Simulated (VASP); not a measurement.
# Ge2Pt3 (P-3m1) in VASP: single point with PBE

Aim: the single point of Ge2Pt3 with PBE.

All numbers are computed with VASP 6.6.1; they aren't measurements. Logs are shortened: lines on timing, memory, paths and dates and some standing lists are left out, and cuts for length are marked.

### Step 1. The cell of the first run

The structure is trigonal, space group P-3m1 (No. 164). The conventional cell has a = 4.287 Å, b = 4.287 Å, c = 5.499 Å, α = 90.00°, β = 90.00°, γ = 120.00°. Within 3.3 Å of Ge (site symmetry 3m) lie 8 Pt at 2.51 to 2.99 Å and 3 Ge at 3.28 Å. Pt (site symmetry -3m) has 6 Pt at 2.77 Å and 6 Ge at 2.99 Å within 3.6 Å. Pt (site symmetry 3m) has 5 Ge at 2.51 to 2.91 Å and 3 Pt at 2.77 Å within 3.3 Å.

### Step 2. Single point, PBE

Input file INCAR:

```
ALGO = Normal ; EDIFF = 1E-6
ENCUT = 500 ; GGA = PE
GGA_COMPAT = F ; ISIF = 2
ISMEAR = 0 ; LASPH = T
LCHARG = F ; LREAL = F
LWAVE = F ; NBANDS = 37
NELM = 120 ; PREC = Accurate
SIGMA = 0.2
```

Input file KPOINTS:

```
k-points
0
Gamma
  4 4 3
```

Input file POSCAR:

```
Ge2Pt3
1.0
    4.2868557456      0.0000000000      0.0000000000
   -2.1434278728      3.7125259780      0.0000000000
    0.0000000000      0.0000000000      5.4991295952
Ge Pt
2 3
Direct
    0.6666666667      0.3333333333      0.6955814030
    0.3333333333      0.6666666667      0.3044185970
    0.0000000000      0.0000000000      0.0000000000
    0.3333333333      0.6666666667      0.7754270809
    0.6666666667      0.3333333333      0.2245729191
```

Potentials or basis: VASP PAW PBE potentials, release 64 (Ge_d, Pt).

Started as:

```console
cat potpaw_PBE.64/Ge_d/POTCAR potpaw_PBE.64/Pt/POTCAR > POTCAR
mpirun -np 1 vasp_std > vasp.out
```

OUTCAR:

```text
EDIFF = 1E-6
   ENCUT = 500
   GGA = PE
   ISIF = 2
   ISMEAR = 0
   LASPH = T
   LREAL = F
   NELM = 120
   PREC = Accurate

 ion  position               nearest neighbor table
   1  0.667  0.333  0.696-   4 2.51   4 2.51   4 2.51   5 2.59   5 2.91   3 2.99   3 2.99   3 2.99

   2  0.333  0.667  0.304-   5 2.51   5 2.51   5 2.51   4 2.59   4 2.91   3 2.99   3 2.99   3 2.99

   3  0.000  0.000  0.000-   4 2.77   5 2.77   4 2.77   5 2.77   5 2.77   4 2.77   1 2.99   2 2.99
                             2 2.99   1 2.99   2 2.99   1 2.99
   4  0.333  0.667  0.775-   1 2.51   1 2.51   1 2.51   2 2.59   3 2.77   3 2.77   3 2.77   2 2.91

   5  0.667  0.333  0.225-   2 2.51   2 2.51   2 2.51   1 2.59   3 2.77   3 2.77   3 2.77   1 2.91

  LATTYP: Found a hexagonal cell.
 ALAT       =     4.2868557456
 C/A-ratio  =     1.2827885801

  Lattice vectors:

 A1 = (   4.2868557456,   0.0000000000,   0.0000000000)
 A2 = (  -2.1434278728,   3.7125259780,   0.0000000000)
 A3 = (   0.0000000000,   0.0000000000,   5.4991295952)

Analysis of symmetry for initial positions (statically):
=====================================================================
 Subroutine PRICEL returns:
 Original cell was already a primitive cell.

 Routine SETGRP: Setting up the symmetry group for a
 hexagonal supercell.

 Subroutine GETGRP returns: Found 12 space group operations
 (whereof 12 operations were pure point group operations)
 out of a pool of 24 trial point group operations.

The static configuration has the point symmetry D_3d.

Analysis of symmetry for dynamics (positions and initial velocities):
=====================================================================
 Subroutine PRICEL returns:
 Original cell was already a primitive cell.

 Routine SETGRP: Setting up the symmetry group for a
 hexagonal supercell.

 Subroutine GETGRP returns: Found 12 space group operations
 (whereof 12 operations were pure point group operations)
 out of a pool of 24 trial point group operations.

The dynamic configuration has the point symmetry D_3d.

 Subroutine INISYM returns: Found 12 space group operations
 (whereof 12 operations are pure point group operations),
 and found     1 'primitive' translations

----------------------------------------------------------------------------------------

                                     Primitive cell

  volume of cell :      87.5190

  direct lattice vectors                    reciprocal lattice vectors
     4.286855746  0.000000000  0.000000000     0.233271204  0.134679192  0.000000000
    -2.143427873  3.712525978  0.000000000     0.000000000  0.269358385  0.000000000
     0.000000000  0.000000000  5.499129595     0.000000000  0.000000000  0.181846960

  length of vectors
     4.286855746  4.286855746  5.499129595     0.269358385  0.269358385  0.181846960

  position of ions in fractional coordinates (direct lattice)
     0.666666667  0.333333333  0.695581403
     0.333333333  0.666666667  0.304418597
     0.000000000  0.000000000  0.000000000
     0.333333333  0.666666667  0.775427081
     0.666666667  0.333333333  0.224572919

  ion indices of the primitive-cell ions
   primitive index   ion index
                 1           1
                 2           2
                 3           3
                 4           4
                 5           5

----------------------------------------------------------------------------------------

 KPOINTS: k-points

Automatic generation of k-mesh.
 Grid dimensions read from file:
 generate k-points for:    4    4    3

 Generating k-lattice:

  Cartesian coordinates                     Fractional coordinates (reciprocal lattice)
     0.058317801  0.033669798  0.000000000     0.250000000  0.000000000  0.000000000
     0.000000000  0.067339596  0.000000000     0.000000000  0.250000000  0.000000000
     0.000000000  0.000000000  0.060615653     0.000000000  0.000000000  0.333333333

  Length of vectors
     0.067339596  0.067339596  0.060615653

  Shift w.r.t. Gamma in fractional coordinates (k-lattice)
     0.000000000  0.000000000  0.000000000

 Subroutine IBZKPT returns following result:
 ===========================================

 Found      9 irreducible k-points:

 Following reciprocal coordinates:
            Coordinates               Weight
  0.000000  0.000000  0.000000      1.000000
  0.250000  0.000000  0.000000      6.000000
  0.500000  0.000000  0.000000      3.000000
  0.250000  0.250000  0.000000      6.000000
  0.000000  0.000000  0.333333      2.000000
  0.250000  0.000000  0.333333      6.000000
  0.000000  0.250000  0.333333      6.000000
  0.500000  0.000000  0.333333      6.000000
  0.250000  0.250000  0.333333     12.000000
   k-points           NKPTS =      9   k-points in BZ     NKDIM =      9   number of bands    NBANDS=     37
   number of dos      NEDOS =    301   number of ions     NIONS =      5
   total plane-waves  NPLWV =  40960
   dimension x,y,z NGX =    32 NGY =   32 NGZ =   40
   dimension x,y,z NGXF=    64 NGYF=   64 NGZF=   80
   ions per type =               2   3
   NGX,Y,Z   is equivalent  to a cutoff of  12.41, 12.41, 12.09 a.u.
   NGXF,Y,Z  is equivalent  to a cutoff of  24.82, 24.82, 24.19 a.u.
 SYSTEM =  unknown system
   PREC   = accura    normal or accurate (medium, high low for compatibility)
   ISTART =      0    job   : 0-new  1-cont  2-samecut
   ICHARG =      2    charge: 1-file 2-atom 10-const
   ISPIN  =      1    spin polarized calculation?
   LNONCOLLINEAR =      F non collinear calculations
   LSORBIT =      F    spin-orbit coupling
   LASPH  =      T    aspherical Exc in radial PAW
   ENCUT  =  500.0 eV  36.75 Ry    6.06 a.u.   7.82  7.82 10.03*2*pi/ulx,y,z
   NELM   =    120;   NELMIN=  2; NELMDL= -5     # of ELM steps
   EDIFF  = 0.1E-05   stopping-criterion for ELM
   LREAL  =      F    real-space projection
   EDIFFG = 0.1E-04   stopping-criterion for IOM
   NSW    =      0    number of steps for IOM
   IBRION =     -1    ionic relax: 0-MD 1-quasi-New 2-CG
   NFREE  =      0    steps in history (QN), initial steepest desc. (CG)
   ISIF   =      2    stress and relaxation
   ISYM   =      2    0-nonsym 1-usesym 2-fastsym
   POTIM  = 0.5000    time-step for ionic-motion
   TEBEG  =    0.0;   TEEND  =   0.0 temperature during run
   PSTRESS=    0.0 pullay stress
   NELECT =      58.0000    total number of electrons
   NUPDOWN=      -1.0000    fix difference up-down
   EMIN   =  10.00;   EMAX   =-10.00  energy-range for DOS
   EFERMI =   0.00;   METHOD = LEGACY
   ISMEAR =     0;   SIGMA  =   0.20  broadening in eV -4-tet -1-fermi 0-gaus
   EFERMI_NEDOS =   21; number of points for ismear=-14 and -15
   IALGO  =     38    algorithm
   IMIX   =      4    mixing-type and parameters
     AMIX     =   0.40;   BMIX     =  1.00
     AMIX_MAG =   1.60;   BMIX_MAG =  1.00
  volume/ion in A,a.u.               =      17.50       118.12
  Fermi-wavevector in a.u.,A,eV,Ry     =   1.427305  2.697215 27.717774  2.037199
  Thomas-Fermi vector in A             =   2.547489
   LORBIT       =      0    0 simple, 1 ext, 2 COOP (PROOUT), +10 PAW based schemes
   GGA     = PE    functional components
   LHFCALC =     F    Hartree Fock is set to
   AEXX    =    0.0000 exact exchange contribution
   IVDW    =     0    specifies the selected vdW correction
   LEPSILON=     F    determine dielectric tensor
   LRPA    =     F    only Hartree local field effects (RPA)
 non-spin polarized calculation
 Gauss-broadening in eV      SIGMA  =   0.20
  energy-cutoff  :      500.00
  volume of cell :       87.52
 maximum number of plane-waves:      2240
 NGX is ok and might be reduce to    32
   NGX = 15   NGY = 15   NGZ = 21

 number of electron      57.9999990 magnetization

 Free energy of the ion-electron system (eV)
  ---------------------------------------------------
  ext. energy  EPLUGINS =         0.00000000
  ---------------------------------------------------
  free energy    TOTEN  =       -29.05773732 eV

  energy without entropy =      -29.02368503  energy(sigma->0) =      -29.04071118

 E-fermi :   8.3440     XC(G=0): -12.0117

 val. band max:        8.3144203439   @ k =   0.5000   0.0000   0.0000
 cond. band min:       8.5945572167   @ k =   0.2500   0.2500   0.3333
 fundamental gap:      0.2801368728
 Fermi energy:         8.3440298721

 k-point     1 :       0.0000    0.0000    0.0000
  band No.  band energies     occupation
      1     -16.4341      2.00000
      2     -16.4244      2.00000
      3     -16.4104      2.00000
      4     -16.4103      2.00000
      5     -16.3953      2.00000
      6     -16.3953      2.00000
[... 29 lines left out ...]
     36      13.8172      0.00000
     37      13.8172      0.00000

 k-point     2 :       0.2500    0.0000    0.0000
  band No.  band energies     occupation
      1     -16.4322      2.00000
      2     -16.4246      2.00000
      3     -16.4111      2.00000
      4     -16.4081      2.00000
      5     -16.3958      2.00000
      6     -16.3929      2.00000
[... 29 lines left out ...]
     36      15.3516      0.00000
     37      15.3903      0.00000

 k-point     3 :       0.5000    0.0000    0.0000
  band No.  band energies     occupation
      1     -16.4294      2.00000
      2     -16.4258      2.00000
      3     -16.4115      2.00000
      4     -16.4071      2.00000
      5     -16.3943      2.00000
      6     -16.3906      2.00000
[... 29 lines left out ...]
     36      14.3528      0.00000
     37      17.4449      0.00000

 k-point     4 :       0.2500    0.2500    0.0000
  band No.  band energies     occupation
      1     -16.4293      2.00000
      2     -16.4258      2.00000
      3     -16.4130      2.00000
      4     -16.4037      2.00000
      5     -16.3978      2.00000
      6     -16.3896      2.00000
[... 29 lines left out ...]
     36      15.3134      0.00000
     37      16.4945      0.00000

 k-point     5 :       0.0000    0.0000    0.3333
  band No.  band energies     occupation
      1     -16.4317      2.00000
      2     -16.4214      2.00000
      3     -16.4085      2.00000
      4     -16.4085      2.00000
      5     -16.3966      2.00000
      6     -16.3966      2.00000
[... 29 lines left out ...]
     36      14.3145      0.00000
     37      14.3145      0.00000

 k-point     6 :       0.2500    0.0000    0.3333
  band No.  band energies     occupation
      1     -16.4297      2.00000
      2     -16.4218      2.00000
      3     -16.4091      2.00000
      4     -16.4071      2.00000
      5     -16.3964      2.00000
      6     -16.3943      2.00000
[... 29 lines left out ...]
     36      14.5073      0.00000
     37      15.0916      0.00000

 k-point     7 :       0.0000    0.2500    0.3333
  band No.  band energies     occupation
      1     -16.4296      2.00000
      2     -16.4218      2.00000
      3     -16.4097      2.00000
      4     -16.4068      2.00000
      5     -16.3968      2.00000
      6     -16.3940      2.00000
[... 29 lines left out ...]
     36      15.0423      0.00000
     37      16.0641      0.00000

 k-point     8 :       0.5000    0.0000    0.3333
  band No.  band energies     occupation
      1     -16.4266      2.00000
      2     -16.4232      2.00000
      3     -16.4098      2.00000
      4     -16.4058      2.00000
      5     -16.3951      2.00000
      6     -16.3919      2.00000
[... 29 lines left out ...]
     36      15.9926      0.00000
     37      16.7821      0.00000

 k-point     9 :       0.2500    0.2500    0.3333
  band No.  band energies     occupation
      1     -16.4266      2.00000
      2     -16.4231      2.00000
      3     -16.4107      2.00000
      4     -16.4031      2.00000
      5     -16.3981      2.00000
      6     -16.3910      2.00000
[... 29 lines left out ...]
     36      15.0919      0.00000
     37      15.3628      0.00000

------------------------ aborting loop because EDIFF is reached ----------------------------------------

  FORCE on cell =-STRESS in cart. coord.  units (eV):
  Direction    XX          YY          ZZ          XY          YZ          ZX
  --------------------------------------------------------------------------------------
  -------------------------------------------------------------------------------------
  Total       -0.2709918     -0.2709918      0.0578592      0.0000000      0.0000000     -0.0000000
  in kB       -4.9609456     -4.9609456      1.0592071      0.0000000      0.0000000     -0.0000000
  external PRESSURE =      -2.9542280 kB  Pullay stress =       0.0000000 kB

 VOLUME and BASIS-vectors are now :
 -----------------------------------------------------------------------------
  energy-cutoff  :      500.00
  volume of cell :       87.52
      direct lattice vectors                 reciprocal lattice vectors
     4.286855746  0.000000000  0.000000000     0.233271204  0.134679192  0.000000000
    -2.143427873  3.712525978  0.000000000     0.000000000  0.269358385  0.000000000
     0.000000000  0.000000000  5.499129595     0.000000000  0.000000000  0.181846960

 POSITION                                       TOTAL-FORCE (eV/Angst)
 -----------------------------------------------------------------------------------
      2.14343      1.23751      3.82509         0.000000      0.000000      0.040426
     -0.00000      2.47502      1.67404        -0.000000     -0.000000     -0.040426
      0.00000      0.00000      0.00000         0.000000      0.000000      0.000000
     -0.00000      2.47502      4.26417        -0.000000      0.000000      0.070737
      2.14343      1.23751      1.23496         0.000000     -0.000000     -0.070737
 -----------------------------------------------------------------------------------
    total drift:                               -0.000000      0.000000     -0.000000

  FREE ENERGIE OF THE ION-ELECTRON SYSTEM (eV)
  ---------------------------------------------------
  free  energy   TOTEN  =       -29.0577373245 eV

  energy  without entropy=      -29.0236850286  energy(sigma->0) =      -29.04071118
```

It took 27 s on 1 thread of Intel Xeon 8481C, shared host; peak memory 0.2 GiB.

Results:

```
Free energy            : -29.0577 eV
Pressure               : -0.3 GPa
Largest force          : 0.071 eV/Å
Band gap on the k mesh : zero (bands 29 and 30 overlap by 2.32 eV)
```

Forces on the atoms (eV/Å):
```
Ge   0.000  0.000  0.040
Ge   0.000  0.000 -0.040
Pt   0.000  0.000  0.000
Pt   0.000  0.000  0.071
Pt   0.000  0.000 -0.071
```

Stress tensor (GPa, compression positive):
```
-0.50  0.00  0.00
 0.00 -0.50  0.00
 0.00  0.00  0.11
```

Caveat: the k points lie up to 0.42 Å⁻¹ apart, too coarse for converged energies and pressures of a metal; spin-orbit coupling is left out, which moves the levels of the heavy elements.

The gap in the log of VASP goes by the Fermi energy; the results here count the filled bands.